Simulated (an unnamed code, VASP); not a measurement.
# PtC: VASP beside the unnamed code

Contents of INCAR:

```
SYSTEM = PtC
ALGO     = Normal         ! electronic algorithm
EDIFF    = 1E-8           ! SCF threshold, eV
ENCUT    = 520            ! plane-wave cutoff, eV
GGA      = PE             ! functional
GGA_COMPAT= .False.      
ISIF     = 2              ! what is computed and relaxed
ISMEAR   = -1             ! smearing method
LASPH    = .True.         ! aspherical terms in the spheres
LCHARG   = .False.        ! write CHGCAR
LEFG     = .True.       
LREAL    = .False.        ! projectors in reciprocal space
LWAVE    = .False.        ! write WAVECAR
NBANDS   = 18             ! bands
NELM     = 120            ! most SCF steps
PREC     = Accurate       ! precision mode
SIGMA    = 0.08           ! smearing width, eV
```

KPOINTS

```
k-points
0
Gamma
  13 13 13
  0 0 0
```

The input POSCAR:

```
PtC
1.0
   -0.0353908484      2.3416944668      2.3416944668
    2.3416944668     -0.0353908484      2.3416944668
    2.3416944668      2.3416944668     -0.0353908484
Pt C
1 1
Direct
    0.0000000000      0.0000000000      0.0000000000
    0.2500000000      0.2500000000      0.2500000000
```

Input for the unnamed code:

```yaml
crystal:
  lattice:
    - [-0.0353908484, 2.3416944668, 2.3416944668]
    - [2.3416944668, -0.0353908484, 2.3416944668]
    - [2.3416944668, 2.3416944668, -0.0353908484]
  atoms:
    - { symbol: Pt, position: [0.0, 0.0, 0.0] }
    - { symbol: C, position: [0.25, 0.25, 0.25] }
kpoints:
  mp_grid: { grid: [13, 13, 13] }
scf:
  occupations: { method: fermi_dirac, width: 0.08 }
hamiltonian:
  xc: pbe
  pseudopotentials: { kind: paw }
output:
  forces: true
  stress: true
  eigenvalues: true
  efg: { contact_densities: true }
```

Change from the starting cell: equal xy, yz and zx shear strains of -1.5 %, PAW files.

Alike in both runs: task electric field gradients; functional PBE; k mesh 13 × 13 × 13; occupations fermi-dirac, width 0.08 eV; no spin polarisation.

|  | VASP | unnamed code |
| --- | --- | --- |
| version | VASP 6.6.1 | unnamed code |
| potentials or method | VASP PAW PBE potentials, release 64 (Pt_sv_GW, C) | PAW with the unnamed code's default frozen-core files, scalar-relativistic |
| plane-wave cutoff (eV) | 520 | 420 |
| valence electrons in the cell | 22 | 22 |

|  | VASP | unnamed code | unnamed code less VASP |
| --- | --- | --- | --- |
| rms of the force components (eV/Å) | 0.111 | 0.110 | -0.0015 |
| size of Vzz on the site where it differs most (V/Å²) | 22.2 | 30.8 | +8.59 |

Atom by atom the forces differ by 0.001 eV/Å (rms over components). With one functional, cell and mesh, what is left measures potentials, basis and numerics.

Neither program's run includes spin-orbit coupling.
